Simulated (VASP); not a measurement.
# ZnSe2 (Pa-3) in VASP: single point with PBEsol

Aim: the single point of ZnSe2 with PBEsol.

All numbers are computed with VASP 6.6.1; they aren't measurements. Logs are shortened: lines on timing, memory, paths and dates and some standing lists are left out, and cuts for length are marked.

### Step 1. The cell of the first run

The structure is cubic, space group Pa-3 (No. 205). The conventional cell has a = 6.374 Å, b = 6.374 Å, c = 6.374 Å, α = 90.00°, β = 90.00°, γ = 90.00°. Within 3.2 Å of Se (site symmetry 3) lie 1 Se at 2.40 Å and 3 Zn at 2.68 Å. Within 3.5 Å of Zn (site symmetry -3) lie 6 Se at 2.68 Å.

### Step 2. Single point, PBEsol

INCAR

```
PREC = Accurate
ENCUT = 500
EDIFF = 1E-6
ISMEAR = -1
SIGMA = 0.05
LREAL = F
LASPH = T
NELM = 120
ALGO = Normal
ISIF = 2
LWAVE = F
LCHARG = T
GGA = PS
LELF = T
LVHAR = T
NBANDS = 60
GGA_COMPAT = F
```

KPOINTS

```
Automatic mesh
0
Gamma
  4 4 4
```

POSCAR

```
ZnSe2
1.0
    6.3741290000      0.0000000000      0.0000000000
    0.0000000000      6.3741290000      0.0000000000
    0.0000000000      0.0000000000      6.3741290000
Se Zn
8 4
Direct
    0.3914770000      0.3914770000      0.3914770000
    0.6085230000      0.8914770000      0.1085230000
    0.1085230000      0.6085230000      0.8914770000
    0.8914770000      0.1085230000      0.6085230000
    0.6085230000      0.6085230000      0.6085230000
    0.3914770000      0.1085230000      0.8914770000
    0.8914770000      0.3914770000      0.1085230000
    0.1085230000      0.8914770000      0.3914770000
    0.0000000000      0.0000000000      0.0000000000
    0.0000000000      0.5000000000      0.5000000000
    0.5000000000      0.0000000000      0.5000000000
    0.5000000000      0.5000000000      0.0000000000
```

Potentials or basis: VASP PAW PBE potentials, release 64 (Se, Zn).

Command:

```console
$ cat potpaw_PBE.64/Se/POTCAR potpaw_PBE.64/Zn/POTCAR > POTCAR
$ mpirun -np 1 vasp_std > vasp.out
```

OUTCAR:

```text
PREC = Accurate
   ENCUT = 500
   EDIFF = 1E-6
   ISMEAR = -1
   LREAL = F
   LASPH = T
   NELM = 120
   ISIF = 2
   GGA = PS

 ion  position               nearest neighbor table
   1  0.391  0.391  0.391-   5 2.40  10 2.68  11 2.68  12 2.68
   2  0.609  0.891  0.109-   6 2.40   9 2.68  11 2.68  12 2.68
   3  0.109  0.609  0.891-   7 2.40   9 2.68  10 2.68  12 2.68
   4  0.891  0.109  0.609-   8 2.40   9 2.68  10 2.68  11 2.68
   5  0.609  0.609  0.609-   1 2.40  10 2.68  11 2.68  12 2.68
   6  0.391  0.109  0.891-   2 2.40   9 2.68  11 2.68  12 2.68
   7  0.891  0.391  0.109-   3 2.40   9 2.68  10 2.68  12 2.68
   8  0.109  0.891  0.391-   4 2.40   9 2.68  10 2.68  11 2.68
   9  0.000  0.000  0.000-   2 2.68   3 2.68   4 2.68   6 2.68   7 2.68   8 2.68
  10  0.000  0.500  0.500-   1 2.68   3 2.68   4 2.68   5 2.68   7 2.68   8 2.68
  11  0.500  0.000  0.500-   1 2.68   2 2.68   4 2.68   5 2.68   6 2.68   8 2.68
  12  0.500  0.500  0.000-   1 2.68   2 2.68   3 2.68   5 2.68   6 2.68   7 2.68

  LATTYP: Found a simple cubic cell.
 ALAT       =     6.3741290000

  Lattice vectors:

 A1 = (   6.3741290000,   0.0000000000,   0.0000000000)
 A2 = (   0.0000000000,   6.3741290000,   0.0000000000)
 A3 = (   0.0000000000,   0.0000000000,   6.3741290000)

Analysis of symmetry for initial positions (statically):
=====================================================================
 Subroutine PRICEL returns:
 Original cell was already a primitive cell.

 Routine SETGRP: Setting up the symmetry group for a
 simple cubic supercell.

 Subroutine GETGRP returns: Found 24 space group operations
 (whereof  6 operations were pure point group operations)
 out of a pool of 48 trial point group operations.

The static configuration has the point symmetry S_6 .
 The point group associated with its full space group is T_h .

Analysis of symmetry for dynamics (positions and initial velocities):
=====================================================================
 Subroutine PRICEL returns:
 Original cell was already a primitive cell.

 Routine SETGRP: Setting up the symmetry group for a
 simple cubic supercell.

 Subroutine GETGRP returns: Found 24 space group operations
 (whereof  6 operations were pure point group operations)
 out of a pool of 48 trial point group operations.

The dynamic configuration has the point symmetry S_6 .
 The point group associated with its full space group is T_h .

 Subroutine INISYM returns: Found 24 space group operations
 (whereof  6 operations are pure point group operations),
 and found     1 'primitive' translations

----------------------------------------------------------------------------------------

                                     Primitive cell

  volume of cell :     258.9778

  direct lattice vectors                    reciprocal lattice vectors
     6.374129000  0.000000000  0.000000000     0.156884180  0.000000000  0.000000000
     0.000000000  6.374129000  0.000000000     0.000000000  0.156884180  0.000000000
     0.000000000  0.000000000  6.374129000     0.000000000  0.000000000  0.156884180

  length of vectors
     6.374129000  6.374129000  6.374129000     0.156884180  0.156884180  0.156884180

  position of ions in fractional coordinates (direct lattice)
     0.391477000  0.391477000  0.391477000
     0.608523000  0.891477000  0.108523000
     0.108523000  0.608523000  0.891477000
     0.891477000  0.108523000  0.608523000
     0.608523000  0.608523000  0.608523000
     0.391477000  0.108523000  0.891477000
     0.891477000  0.391477000  0.108523000
     0.108523000  0.891477000  0.391477000
     0.000000000  0.000000000  0.000000000
     0.000000000  0.500000000  0.500000000
     0.500000000  0.000000000  0.500000000
     0.500000000  0.500000000  0.000000000

  ion indices of the primitive-cell ions
   primitive index   ion index
                 1           1
                 2           2
                 3           3
                 4           4
                 5           5
                 6           6
                 7           7
                 8           8
                 9           9
                10          10
                11          11
                12          12

----------------------------------------------------------------------------------------

 KPOINTS: Automatic mesh

Automatic generation of k-mesh.
 Grid dimensions read from file:
 generate k-points for:    4    4    4

 Generating k-lattice:

  Cartesian coordinates                     Fractional coordinates (reciprocal lattice)
     0.039221045  0.000000000  0.000000000     0.250000000  0.000000000  0.000000000
     0.000000000  0.039221045  0.000000000     0.000000000  0.250000000  0.000000000
     0.000000000  0.000000000  0.039221045     0.000000000  0.000000000  0.250000000

  Length of vectors
     0.039221045  0.039221045  0.039221045

  Shift w.r.t. Gamma in fractional coordinates (k-lattice)
     0.000000000  0.000000000  0.000000000

 Subroutine IBZKPT returns following result:
 ===========================================

 Found     11 irreducible k-points:

 Following reciprocal coordinates:
            Coordinates               Weight
  0.000000  0.000000  0.000000      1.000000
  0.250000  0.000000  0.000000      6.000000
  0.500000  0.000000  0.000000      3.000000
  0.250000  0.250000  0.000000     12.000000
  0.500000  0.250000  0.000000      6.000000
 -0.250000  0.500000  0.000000      6.000000
  0.500000  0.500000  0.000000      3.000000
  0.250000  0.250000  0.250000      8.000000
  0.500000  0.250000  0.250000     12.000000
  0.500000  0.500000  0.250000      6.000000
  0.500000  0.500000  0.500000      1.000000
   k-points           NKPTS =     11   k-points in BZ     NKDIM =     11   number of bands    NBANDS=     60
   number of dos      NEDOS =    301   number of ions     NIONS =     12
   total plane-waves  NPLWV = 110592
   dimension x,y,z NGX =    48 NGY =   48 NGZ =   48
   dimension x,y,z NGXF=    96 NGYF=   96 NGZF=   96
   ions per type =               8   4
   NGX,Y,Z   is equivalent  to a cutoff of  12.52, 12.52, 12.52 a.u.
   NGXF,Y,Z  is equivalent  to a cutoff of  25.04, 25.04, 25.04 a.u.
 SYSTEM =  unknown system
   PREC   = accura    normal or accurate (medium, high low for compatibility)
   ISTART =      0    job   : 0-new  1-cont  2-samecut
   ICHARG =      2    charge: 1-file 2-atom 10-const
   ISPIN  =      1    spin polarized calculation?
   LNONCOLLINEAR =      F non collinear calculations
   LSORBIT =      F    spin-orbit coupling
   LASPH  =      T    aspherical Exc in radial PAW
   ENCUT  =  500.0 eV  36.75 Ry    6.06 a.u.  11.62 11.62 11.62*2*pi/ulx,y,z
   NELM   =    120;   NELMIN=  2; NELMDL= -5     # of ELM steps
   EDIFF  = 0.1E-05   stopping-criterion for ELM
   LREAL  =      F    real-space projection
   EDIFFG = 0.1E-04   stopping-criterion for IOM
   NSW    =      0    number of steps for IOM
   IBRION =     -1    ionic relax: 0-MD 1-quasi-New 2-CG
   NFREE  =      0    steps in history (QN), initial steepest desc. (CG)
   ISIF   =      2    stress and relaxation
   ISYM   =      2    0-nonsym 1-usesym 2-fastsym
   POTIM  = 0.5000    time-step for ionic-motion
   TEBEG  =    0.0;   TEEND  =   0.0 temperature during run
   PSTRESS=    0.0 pullay stress
   NELECT =      96.0000    total number of electrons
   NUPDOWN=      -1.0000    fix difference up-down
   EMIN   =  10.00;   EMAX   =-10.00  energy-range for DOS
   EFERMI =   0.00;   METHOD = LEGACY
   ISMEAR =    -1;   SIGMA  =   0.05  broadening in eV -4-tet -1-fermi 0-gaus
   EFERMI_NEDOS =   21; number of points for ismear=-14 and -15
   IALGO  =     38    algorithm
   IMIX   =      4    mixing-type and parameters
     AMIX     =   0.40;   BMIX     =  1.00
     AMIX_MAG =   1.60;   BMIX_MAG =  1.00
  volume/ion in A,a.u.               =      21.58       145.64
  Fermi-wavevector in a.u.,A,eV,Ry     =   1.176010  2.222337 18.816855  1.383000
  Thomas-Fermi vector in A             =   2.312381
   LORBIT       =      0    0 simple, 1 ext, 2 COOP (PROOUT), +10 PAW based schemes
   GGA     = PS    functional components
   LHFCALC =     F    Hartree Fock is set to
   AEXX    =    0.0000 exact exchange contribution
   IVDW    =     0    specifies the selected vdW correction
   LEPSILON=     F    determine dielectric tensor
   LRPA    =     F    only Hartree local field effects (RPA)
 non-spin polarized calculation
  energy-cutoff  :      500.00
  volume of cell :      258.98
 maximum number of plane-waves:      6704
 NGX is ok and might be reduce to    48
   NGX = 23   NGY = 23   NGZ = 23

 number of electron      96.0000166 magnetization

 Free energy of the ion-electron system (eV)
  ---------------------------------------------------
  ext. energy  EPLUGINS =         0.00000000
  ---------------------------------------------------
  free energy    TOTEN  =       -41.03831296 eV

  energy without entropy =      -41.03818646  energy(sigma->0) =      -41.03824971

 E-fermi :   3.7302     XC(G=0): -10.0700

 val. band max:        3.3779833224   @ k =   0.0000   0.0000   0.0000
 cond. band min:       4.1082008004   @ k =   0.2500   0.2500   0.2500
 fundamental gap:      0.7302174780
 Fermi energy:         3.7301819159

 k-point     1 :       0.0000    0.0000    0.0000
  band No.  band energies     occupation
      1     -11.8398      2.00000
      2     -10.8401      2.00000
      3     -10.8401      2.00000
      4     -10.8401      2.00000
      5      -8.6668      2.00000
      6      -8.6668      2.00000
[... 52 lines left out ...]
     59       7.9957      0.00000
     60       9.1138      0.00000

 k-point     2 :       0.2500    0.0000    0.0000
  band No.  band energies     occupation
      1     -11.7171      2.00000
      2     -11.0170      2.00000
      3     -10.8247      2.00000
      4     -10.8239      2.00000
      5      -8.6548      2.00000
      6      -8.6528      2.00000
[... 52 lines left out ...]
     59       8.4332      0.00000
     60       8.8228      0.00000

 k-point     3 :       0.5000    0.0000    0.0000
  band No.  band energies     occupation
      1     -11.3931      2.00000
      2     -11.3931      2.00000
      3     -10.8082      2.00000
      4     -10.8082      2.00000
      5      -8.6410      2.00000
      6      -8.6410      2.00000
[... 493 lines left out ...]
     59       8.0957      0.00000
     60       8.0957      0.00000

 k-point    11 :       0.5000    0.5000    0.5000
  band No.  band energies     occupation
      1     -11.0345      2.00000
      2     -11.0345      2.00000
      3     -11.0345      2.00000
      4     -11.0345      2.00000
      5      -8.7693      2.00000
      6      -8.7693      2.00000
[... 52 lines left out ...]
     59       7.7230      0.00000
     60       7.7230      0.00000

------------------------ aborting loop because EDIFF is reached ----------------------------------------

  FORCE on cell =-STRESS in cart. coord.  units (eV):
  Direction    XX          YY          ZZ          XY          YZ          ZX
  --------------------------------------------------------------------------------------
  -------------------------------------------------------------------------------------
  Total       -5.8662097     -5.8662097     -5.8662097      0.0000000      0.0000000      0.0000000
  in kB      -36.2915589    -36.2915589    -36.2915589      0.0000000      0.0000000      0.0000000
  external PRESSURE =     -36.2915589 kB  Pullay stress =       0.0000000 kB

 VOLUME and BASIS-vectors are now :
 -----------------------------------------------------------------------------
  energy-cutoff  :      500.00
  volume of cell :      258.98
      direct lattice vectors                 reciprocal lattice vectors
     6.374129000  0.000000000  0.000000000     0.156884180  0.000000000  0.000000000
     0.000000000  6.374129000  0.000000000     0.000000000  0.156884180  0.000000000
     0.000000000  0.000000000  6.374129000     0.000000000  0.000000000  0.156884180

 POSITION                                       TOTAL-FORCE (eV/Angst)
 -----------------------------------------------------------------------------------
      2.49532      2.49532      2.49532         0.010184      0.010184      0.010184
      3.87880      5.68239      0.69174        -0.010184      0.010184     -0.010184
      0.69174      3.87880      5.68239        -0.010184     -0.010184      0.010184
      5.68239      0.69174      3.87880         0.010184     -0.010184     -0.010184
      3.87880      3.87880      3.87880        -0.010184     -0.010184     -0.010184
      2.49532      0.69174      5.68239         0.010184     -0.010184      0.010184
      5.68239      2.49532      0.69174         0.010184      0.010184     -0.010184
      0.69174      5.68239      2.49532        -0.010184      0.010184      0.010184
      0.00000      0.00000      0.00000         0.000000     -0.000000      0.000000
      0.00000      3.18706      3.18706         0.000000     -0.000000      0.000000
      3.18706      0.00000      3.18706         0.000000     -0.000000      0.000000
      3.18706      3.18706      0.00000         0.000000     -0.000000      0.000000
 -----------------------------------------------------------------------------------
    total drift:                               -0.000000     -0.000000     -0.000000

  FREE ENERGIE OF THE ION-ELECTRON SYSTEM (eV)
  ---------------------------------------------------
  free  energy   TOTEN  =       -41.0383129635 eV

  energy  without entropy=      -41.0381864634  energy(sigma->0) =      -41.03824971
```

It took 2.9 min on 1 thread of AMD EPYC 7R13 (Zen 3), shared host; peak memory 0.35 GiB.

What came out:

- Free energy: -41.0383 eV
- Pressure: -3.6 GPa
- Largest force: 0.018 eV/Å
- Band gap on the k mesh: 0.73 eV (least direct gap 0.86 eV)

Forces in eV/Å, atoms in the order of the input:
```
Se   0.010  0.010  0.010
Se  -0.010  0.010 -0.010
Se  -0.010 -0.010  0.010
Se   0.010 -0.010 -0.010
Se  -0.010 -0.010 -0.010
Se   0.010 -0.010  0.010
Se   0.010  0.010 -0.010
Se  -0.010  0.010  0.010
Zn   0.000  0.000  0.000
Zn   0.000  0.000  0.000
Zn   0.000  0.000  0.000
Zn   0.000  0.000  0.000
```

Caveat: the cell stands under tension; the PAW data sets were made with another functional, which shifts forces and pressure a little. A k mesh can miss the band edges.
